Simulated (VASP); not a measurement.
Here is a VASP 6.6.1 calculation.

File POSCAR:

```
Co
1.0
    2.4271453599      0.0000000000      0.0000000000
   -1.2135726799      2.1019695403      0.0000000000
    0.0000000000      0.0000000000      3.9126468420
Co
2
Direct
    0.3333333333      0.6666666667      0.2500000000
    0.6666666667      0.3333333333      0.7500000000
```

Contents of INCAR.step1:

```
ALGO = Normal ; EDIFF = 1E-5
ENCUT = 660 ; GGA = PE
GGA_COMPAT = F ; ISMEAR = -1
LASPH = T ; LCHARG = F
LREAL = F ; LWAVE = T
NBANDS = 16 ; NELM = 120
PREC = Accurate ; SIGMA = 0.1
```

Contents of INCAR.step2:

```
ALGO = Normal ; EDIFF = 1E-6
ENCUT = 660 ; GGA_COMPAT = F
ISIF = 2 ; ISMEAR = -1
ISTART = 1 ; LASPH = T
LCHARG = T ; LELF = T
LMIXTAU = T ; LREAL = F
LVHAR = T ; LWAVE = F
METAGGA = R2SCAN ; NBANDS = 16
NELM = 120 ; PREC = Accurate
SIGMA = 0.1
```

Contents of KPOINTS:

```
k-points
0
Gamma
  5 5 3
```

Potentials or basis: VASP PAW PBE potentials, release 64 (Co).

Command:

```console
$ cat potpaw_PBE.64/Co/POTCAR > POTCAR
$ cp INCAR.step1 INCAR
$ mpirun -np 1 vasp_std > vasp.out
$ cp INCAR.step2 INCAR
$ mpirun -np 1 vasp_std > vasp.out
```

Question: Estimate the pressure.

Answer: 1.3 GPa.

Question: Predict the band gap on the k mesh.

Answer: Zero (bands 9 and 10 overlap by 1.22 eV).

Stress tensor (GPa, compression positive):
```
1.87 0.00 0.00
0.00 1.87 0.00
0.00 0.00 0.28
```

Caveat: the k points lie up to 0.60 Å⁻¹ apart, too coarse for converged energies and pressures of a metal; the PAW data sets were made with another functional, which shifts forces and pressure a little; the run has no spin polarisation. Spin polarisation is off, so any magnetic state and its effect on volume and gap are missing.

The r2SCAN single point behind this (2 atoms in its input) took 56 s (wall time) on one MPI rank of Intel Xeon 8481C. The host was shared, so the time is rough.
